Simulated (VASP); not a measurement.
# InAs (F-43m) in VASP: a series of runs

InAs is run at these levels: LDA; tasks: single point.

Everything below comes from runs of VASP 6.6.1. Logs are shortened: lines on timing, memory, paths and dates and some standing lists are left out, and cuts for length are marked.

## 1. The cell of the first run

It takes space group F-43m (No. 216, cubic). Conventional cell: a = 5.830 Å, b = 5.830 Å, c = 5.830 Å, α = 90.00°, β = 90.00°, γ = 90.00°. In (site symmetry -43m) has 4 As at 2.52 Å within 3.3 Å. Within 3.3 Å of As (site symmetry -43m) lie 4 In at 2.52 Å.

## 2. Single point, LDA

Contents of INCAR:

```
SYSTEM = InAs
PREC     = Accurate       ! precision mode
ENCUT    = 500            ! plane-wave cutoff, eV
EDIFF    = 1E-6           ! SCF threshold, eV
ISMEAR   = 0              ! smearing method
SIGMA    = 0.02           ! smearing width, eV
LREAL    = .FALSE.        ! projectors in reciprocal space
LASPH    = .TRUE.         ! aspherical terms in the spheres
NELM     = 120            ! most SCF steps
ALGO     = Normal         ! electronic algorithm
ISIF     = 2              ! what is computed and relaxed
LWAVE    = .FALSE.        ! write WAVECAR
LCHARG   = .FALSE.        ! write CHGCAR
GGA      = CA             ! functional
NBANDS   = 16             ! bands
GGA_COMPAT= .FALSE.
```

Contents of KPOINTS:

```
regular mesh
0
G
  10 10 10
  0 0 0
```

Contents of POSCAR:

```
InAs
1.0
    0.0000000000      2.9150511187      2.9150511187
    2.9150511187      0.0000000000      2.9150511187
    2.9150511187      2.9150511187      0.0000000000
In As
1 1
Direct
    0.0000000000      0.0000000000      0.0000000000
    0.2500000000      0.2500000000      0.2500000000
```

Potentials or basis: VASP PAW LDA potentials, release 64 (In_d, As).

Started as:

```
cat potpaw_LDA.64/In_d/POTCAR potpaw_LDA.64/As/POTCAR > POTCAR
mpirun -np 1 vasp_std > vasp.out
```

OUTCAR:

```text
SYSTEM = InAs
   PREC = Accurate
   ENCUT = 500
   EDIFF = 1E-6
   ISMEAR = 0
   LREAL = .FALSE.
   LASPH = .TRUE.
   NELM = 120
   ISIF = 2
   GGA = CA

 ion  position               nearest neighbor table
   1  0.000  0.000  0.000-   2 2.52   2 2.52   2 2.52   2 2.52
   2  0.250  0.250  0.250-   1 2.52   1 2.52   1 2.52   1 2.52

  LATTYP: Found a face centered cubic cell.
 ALAT       =     5.8301022374

  Lattice vectors:

 A1 = (   0.0000000000,   2.9150511187,   2.9150511187)
 A2 = (   2.9150511187,   0.0000000000,   2.9150511187)
 A3 = (   2.9150511187,   2.9150511187,   0.0000000000)

Analysis of symmetry for initial positions (statically):
=====================================================================
 Subroutine PRICEL returns:
 Original cell was already a primitive cell.

 Routine SETGRP: Setting up the symmetry group for a
 face centered cubic supercell.

 Subroutine GETGRP returns: Found 24 space group operations
 (whereof 24 operations were pure point group operations)
 out of a pool of 48 trial point group operations.

The static configuration has the point symmetry T_d .

Analysis of symmetry for dynamics (positions and initial velocities):
=====================================================================
 Subroutine PRICEL returns:
 Original cell was already a primitive cell.

 Routine SETGRP: Setting up the symmetry group for a
 face centered cubic supercell.

 Subroutine GETGRP returns: Found 24 space group operations
 (whereof 24 operations were pure point group operations)
 out of a pool of 48 trial point group operations.

The dynamic configuration has the point symmetry T_d .

 Subroutine INISYM returns: Found 24 space group operations
 (whereof 24 operations are pure point group operations),
 and found     1 'primitive' translations

----------------------------------------------------------------------------------------

                                     Primitive cell

  volume of cell :      49.5414

  direct lattice vectors                    reciprocal lattice vectors
     0.000000000  2.915051119  2.915051119    -0.171523579  0.171523579  0.171523579
     2.915051119  0.000000000  2.915051119     0.171523579 -0.171523579  0.171523579
     2.915051119  2.915051119  0.000000000     0.171523579  0.171523579 -0.171523579

  length of vectors
     4.122504827  4.122504827  4.122504827     0.297087553  0.297087553  0.297087553

  position of ions in fractional coordinates (direct lattice)
     0.000000000  0.000000000  0.000000000
     0.250000000  0.250000000  0.250000000

[... 77 lines left out ...]
   LREAL  =      F    real-space projection
   EDIFFG = 0.1E-04   stopping-criterion for IOM
   NSW    =      0    number of steps for IOM
   IBRION =     -1    ionic relax: 0-MD 1-quasi-New 2-CG
   NFREE  =      0    steps in history (QN), initial steepest desc. (CG)
   ISIF   =      2    stress and relaxation
   ISYM   =      2    0-nonsym 1-usesym 2-fastsym
   POTIM  = 0.5000    time-step for ionic-motion
   TEBEG  =    0.0;   TEEND  =   0.0 temperature during run
   PSTRESS=    0.0 pullay stress
   NELECT =      18.0000    total number of electrons
   NUPDOWN=      -1.0000    fix difference up-down
   EMIN   =  10.00;   EMAX   =-10.00  energy-range for DOS
   EFERMI =   0.00;   METHOD = LEGACY
   ISMEAR =     0;   SIGMA  =   0.02  broadening in eV -4-tet -1-fermi 0-gaus
   EFERMI_NEDOS =   21; number of points for ismear=-14 and -15
   IALGO  =     38    algorithm
   IMIX   =      4    mixing-type and parameters
     AMIX     =   0.40;   BMIX     =  1.00
     AMIX_MAG =   1.60;   BMIX_MAG =  1.00
  volume/ion in A,a.u.               =      24.77       167.16
  Fermi-wavevector in a.u.,A,eV,Ry     =   1.168179  2.207539 18.567092  1.364643
  Thomas-Fermi vector in A             =   2.304669
   LORBIT       =      0    0 simple, 1 ext, 2 COOP (PROOUT), +10 PAW based schemes
   GGA     = CA    functional components
   LHFCALC =     F    Hartree Fock is set to
   AEXX    =    0.0000 exact exchange contribution
   IVDW    =     0    specifies the selected vdW correction
   LEPSILON=     F    determine dielectric tensor
   LRPA    =     F    only Hartree local field effects (RPA)
 non-spin polarized calculation
 Gauss-broadening in eV      SIGMA  =   0.02
  energy-cutoff  :      500.00
  volume of cell :       49.54
 maximum number of plane-waves:      1295
   NGX = 15   NGY = 15   NGZ = 15

 number of electron      18.0000012 magnetization

 Free energy of the ion-electron system (eV)
  ---------------------------------------------------
  ext. energy  EPLUGINS =         0.00000000
  ---------------------------------------------------
  free energy    TOTEN  =        -8.91071649 eV

  energy without entropy =       -8.91071649  energy(sigma->0) =       -8.91071649

 E-fermi :   5.6323     XC(G=0):  -9.8891

 val. band max:        5.5419347368   @ k =   0.0000   0.0000   0.0000
 cond. band min:       5.7086287345   @ k =   0.0000   0.0000   0.0000
 fundamental gap:      0.1666939977
 Fermi energy:         5.6323196535

 k-point     1 :       0.0000    0.0000    0.0000
  band No.  band energies     occupation
      1      -9.1000      2.00000
      2      -9.1000      2.00000
      3      -9.1000      2.00000
      4      -8.9181      2.00000
      5      -8.9181      2.00000
      6      -7.1460      2.00000
[... 433 lines left out ...]
      3      -9.0073      2.00000
      4      -8.9618      2.00000
      5      -8.8932      2.00000
      6      -5.3494      2.00000
[... 8 lines left out ...]
     15      16.9633      0.00000
     16      18.1674      0.00000

 [... further k-points ...]

------------------------ aborting loop because EDIFF is reached ----------------------------------------

  FORCE on cell =-STRESS in cart. coord.  units (eV):
  Direction    XX          YY          ZZ          XY          YZ          ZX
  --------------------------------------------------------------------------------------
  -------------------------------------------------------------------------------------
  Total        2.3969885      2.3969885      2.3969885      0.0000000     -0.0000000      0.0000000
  in kB       77.5189718     77.5189718     77.5189718      0.0000000     -0.0000000      0.0000000
  external PRESSURE =      77.5189718 kB  Pullay stress =       0.0000000 kB

 VOLUME and BASIS-vectors are now :
 -----------------------------------------------------------------------------
  energy-cutoff  :      500.00
  volume of cell :       49.54
      direct lattice vectors                 reciprocal lattice vectors
     0.000000000  2.915051119  2.915051119    -0.171523579  0.171523579  0.171523579
     2.915051119  0.000000000  2.915051119     0.171523579 -0.171523579  0.171523579
     2.915051119  2.915051119  0.000000000     0.171523579  0.171523579 -0.171523579

 POSITION                                       TOTAL-FORCE (eV/Angst)
 -----------------------------------------------------------------------------------
      0.00000      0.00000      0.00000         0.000000      0.000000      0.000000
      1.45753      1.45753      1.45753        -0.000000     -0.000000     -0.000000
 -----------------------------------------------------------------------------------
    total drift:                                0.000000      0.000000      0.000000

  FREE ENERGIE OF THE ION-ELECTRON SYSTEM (eV)
  ---------------------------------------------------
  free  energy   TOTEN  =        -8.9107164936 eV

  energy  without entropy=       -8.9107164936  energy(sigma->0) =       -8.91071649
```

Wall time 47 s (1 thread of Intel Xeon 8481C, shared host); peak memory 0.17 GiB.

Results:

| Property | Result |
| --- | --- |
| Free energy | -8.9107 eV |
| Pressure | 7.8 GPa |
| Band gap on the k mesh | 0.17 eV |

Levels at points of the mesh, in eV from the valence-band top:
```
           k point  band 6  band 7  band 8  band 9  band 10  band 11  band 12  band 13
(0.00, 0.00, 0.00)  -12.69    0.00    0.00    0.00     0.17     3.85     3.85     3.85
(0.50, 0.00, 0.00)  -10.83   -6.45   -1.18   -1.18     1.05     4.65     4.65     6.77
(0.50, 0.50, 0.00)  -10.16   -6.43   -2.75   -2.75     1.23     1.94     9.75     9.91
```

Caveat: the cell stands under pressure; semilocal functionals underestimate gaps, and a narrow one can read as zero; spin-orbit coupling is left out, which moves the levels of the heavy elements.

## 3. Single point, LDA

This run uses another cell than the first one, of 22.47 Å³/atom.

Contents of INCAR:

```
SYSTEM = InAs
PREC = Accurate
ENCUT = 500
EDIFF = 1E-6
ISMEAR = 0
SIGMA = 0.02
LREAL = .FALSE.
LASPH = .TRUE.
NELM = 120
ALGO = Normal
ISIF = 2
LWAVE = .FALSE.
LCHARG = .FALSE.
NBANDS = 16
GGA_COMPAT = .FALSE.
```

KPOINTS is that of step 2.

Contents of POSCAR:

```
InAs
1.0
    0.0000000000      2.8218010232      2.8218010232
    2.8218010232      0.0000000000      2.8218010232
    2.8218010232      2.8218010232      0.0000000000
In As
1 1
Direct
    0.0000000000      0.0000000000      0.0000000000
    0.2500000000      0.2500000000      0.2500000000
```

Potentials or basis: VASP PAW LDA potentials, release 64 (In_d, As).

Started as:

```
cat potpaw_LDA.64/In_d/POTCAR potpaw_LDA.64/As/POTCAR > POTCAR
mpirun -np 1 vasp_std > vasp.out
```

It took 41 s on 1 thread of AMD EPYC (Zen 3), shared host; peak memory 0.14 GiB.

The run converged. Its results:

```
Free energy            : -8.5361 eV
Pressure               : 19.1 GPa
Band gap on the k mesh : 0.66 eV
```

Levels at points of the mesh, in eV from the valence-band top:
```
           k point  band 6  band 7  band 8  band 9  band 10  band 11  band 12  band 13
(0.00, 0.00, 0.00)  -13.49    0.00    0.00    0.00     0.66     3.85     3.85     3.85
(0.50, 0.00, 0.00)  -11.23   -7.09   -1.36   -1.36     1.27     4.66     4.66     6.76
(0.50, 0.50, 0.00)  -10.45   -6.95   -3.16   -3.16     1.02     1.87    10.46    10.62
```

Caveat: the cell stands under pressure; semilocal functionals underestimate gaps, and a narrow one can read as zero; spin-orbit coupling is left out, which moves the levels of the heavy elements. A k mesh can miss the band edges.

## 4. Single point, LDA

This run uses another cell than the first one, of 23.61 Å³/atom.

Contents of INCAR:

```
SYSTEM = InAs
ALGO = Normal ; EDIFF = 1E-6
ENCUT = 500 ; GGA = CA
GGA_COMPAT = .FALSE. ; ISIF = 2
ISMEAR = 0 ; LASPH = .TRUE.
LCHARG = .TRUE. ; LELF = .TRUE.
LREAL = .FALSE. ; LVHAR = .TRUE.
LWAVE = .FALSE. ; NBANDS = 16
NELM = 120 ; PREC = Accurate
SIGMA = 0.02
```

Contents of KPOINTS:

```
k-points
0
G
  10 10 10
  0 0 0
```

Contents of POSCAR:

```
InAs
1.0
    0.0000000000      2.8687879763      2.8687879763
    2.8687879763      0.0000000000      2.8687879763
    2.8687879763      2.8687879763      0.0000000000
In As
1 1
Direct
    0.0000000000      0.0000000000      0.0000000000
    0.2500000000      0.2500000000      0.2500000000
```

Started as:

```
cat potpaw_LDA.64/In_d/POTCAR potpaw_LDA.64/As/POTCAR > POTCAR
mpirun -np 1 vasp_std > vasp.out
```

Wall time 70 s (1 thread of Intel Xeon 8481C, shared host); peak memory 0.17 GiB.

The run converged. Its results:

```
Free energy            : -8.7625 eV
Pressure               : 12.8 GPa
Band gap on the k mesh : 0.41 eV
```

Levels at points of the mesh, in eV from the valence-band top:
```csv
k point,band 7,band 8,band 9,band 10,band 11,band 12
"(0.00, 0.00, 0.00)",0.00,0.00,0.00,0.41,3.86,3.86
"(0.50, 0.00, 0.00)",-6.75,-1.26,-1.26,1.16,4.66,4.66
"(0.50, 0.50, 0.00)",-6.68,-2.94,-2.94,1.13,1.91,10.09
```

Caveat: the cell stands under pressure; semilocal functionals underestimate gaps, and a narrow one can read as zero; spin-orbit coupling is left out, which moves the levels of the heavy elements.

## 5. Single point, LDA

This run uses another cell than the first one, of 26.15 Å³/atom.

Contents of INCAR:

```
ALGO = Normal ; EDIFF = 1E-6
ENCUT = 500 ; GGA = CA
GGA_COMPAT = F ; ISIF = 2
ISMEAR = 0 ; LASPH = T
LCHARG = F ; LREAL = F
LWAVE = F ; NBANDS = 16
NELM = 120 ; PREC = Accurate
SIGMA = 0.01
```

Contents of KPOINTS:

```
k-points
0
Gamma
  10 10 10
```

Contents of POSCAR:

```
InAs
1.0
    0.0000000000      2.9682487282      2.9682487282
    2.9682487282      0.0000000000      2.9682487282
    2.9682487282      2.9682487282      0.0000000000
In As
1 1
Direct
    0.0000000000      0.0000000000      0.0000000000
    0.2500000000      0.2500000000      0.2500000000
```

Started as:

```
cat potpaw_LDA.64/In_d/POTCAR potpaw_LDA.64/As/POTCAR > POTCAR
mpirun -np 1 vasp_std > vasp.out
```

Wall time 17 s (1 thread of Intel Xeon 8481C, shared host); peak memory 0.18 GiB.

The run converged. Its results:

```
Free energy            : -9.0041 eV
Pressure               : 3.2 GPa
Band gap on the k mesh : zero (filled and empty bands touch)
```

Levels at points of the mesh, in eV from the Fermi level:
```csv
k point,band 6,band 7,band 8,band 9,band 10,band 11,band 12,band 13
"(0.00, 0.00, 0.00)",-12.29,-0.11,0.00,0.00,0.00,3.84,3.84,3.84
"(0.50, 0.00, 0.00)",-10.63,-6.13,-1.09,-1.09,0.93,4.63,4.63,6.74
"(0.50, 0.50, 0.00)",-10.02,-6.17,-2.54,-2.54,1.32,1.95,9.36,9.52
```

Caveat: the cell stands under pressure; semilocal functionals underestimate gaps, and a narrow one can read as zero; spin-orbit coupling is left out, which moves the levels of the heavy elements.

## 6. Overview

```csv
cell,smearing,gap on the mesh (eV),pressure (GPa)
"a = 4.123 Å, angles 60.0°, 2 atoms",gaussian 0.02 eV,0.17,7.8
"a = 3.991 Å, angles 60.0°, 2 atoms",gaussian 0.02 eV,0.66,19.1
"a = 4.057 Å, angles 60.0°, 2 atoms",gaussian 0.02 eV,0.41,12.8
"a = 4.198 Å, angles 60.0°, 2 atoms",gaussian 0.01 eV,none,3.2
```

Alike in all rows: task single point; level LDA; potentials or basis VASP PAW LDA potentials, release 64 (In_d, As); no spin polarisation; k mesh 10 × 10 × 10; cutoff (eV) 500.

Caveats: the cell stands under pressure; semilocal functionals underestimate gaps, and a narrow one can read as zero; spin-orbit coupling is left out, which moves the levels of the heavy elements.

Absolute energies hang on the potentials; compare differences alone.

The gap in the log of VASP goes by the Fermi energy; the results here count the filled bands.